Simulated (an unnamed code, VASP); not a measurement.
**Al2O3 in VASP and in the unnamed code**

INCAR

```
SYSTEM = Al2O3
PREC = Accurate
ENCUT = 520
EDIFF = 1E-6
ISMEAR = 0
SIGMA = 0.01
LREAL = .False.
LASPH = .True.
NELM = 60
ALGO = Normal
ISIF = 2
LWAVE = .False.
LCHARG = .False.
NBANDS = 20
```

The input KPOINTS:

```
regular mesh
0
Gamma
  3 3 1
  0 0 0
```

The input POSCAR:

```
Al2O3
1.0
    2.8610428102     -0.0009940209     -0.0010337908
   -1.4313798812      2.4852107078      0.0008259232
   -0.0033456080      0.0011545280      9.2888834467
Al O
2 3
Direct
    0.0177194087      0.0208864496      0.1490424280
    0.0017900426     -0.0062255950      0.8499268532
    0.3503514279      0.6890193673      0.2192121660
    0.6661121688      0.3432673327      0.0001338118
    0.3355566645      0.6634508407      0.7798588098
```

Input for the unnamed code:

```yaml
crystal:
  lattice:
    - [2.8610428101746317, -0.0009940208523196404, -0.0010337908039492992]
    - [-1.4313798812013758, 2.4852107078211723, 0.0008259232190000972]
    - [-0.0033456080128875056, 0.0011545280054611968, 9.288883446651461]
  atoms:
    - { symbol: Al, position: [0.017719408705050625, 0.020886449639505828, 0.14904242803864085] }
    - { symbol: Al, position: [0.001790042599014796, -0.00622559497150402, 0.8499268532486278] }
    - { symbol: O, position: [0.35035142786564516, 0.6890193672538536, 0.21921216600248117] }
    - { symbol: O, position: [0.6661121687567088, 0.3432673327041607, 0.00013381183844954082] }
    - { symbol: O, position: [0.33555666454109007, 0.6634508406863233, 0.7798588098086483] }
basis:
  ecutwfc: 530.0
kpoints:
  mp_grid:
    grid: [3, 3, 1]
hamiltonian:
  xc: lda
scf:
  max_iter: 150
  convergence:
    dr2_threshold: 1.0e-09
  occupations:
    method: fixed
output:
  forces: true
  stress: true
```

Alike in both runs: task single point; functional LDA; k mesh 3 × 3 × 1; no spin polarisation.

|  | VASP | unnamed code |
| --- | --- | --- |
| version | VASP 6.6.1 | unnamed code |
| potentials or method | VASP PAW LDA potentials, release 64 (Al, O), cutoff 520 eV | plane waves, PAW |
| occupations | gaussian, width 0.01 eV | fixed |
| valence electrons in the cell | 24 | 24 |

```tsv
	VASP	unnamed code	unnamed code less VASP
pressure (GPa)	-2.2	-2.9	-0.66
traceless stress, the component that is largest in VASP (GPa)	-0.92	-0.92	+0.007
rms of the force components (eV/Å)	0.138	0.136	-0.0025
```

LDA's correlation is that of Perdew and Zunger in VASP and of Perdew and Wang (1992) in the unnamed code. Atom by atom the forces differ by 0.012 eV/Å (rms over components). The unnamed code's warnings: stress scf threshold loose.

The k mesh is coarse, so the values compare programs but aren't converged.
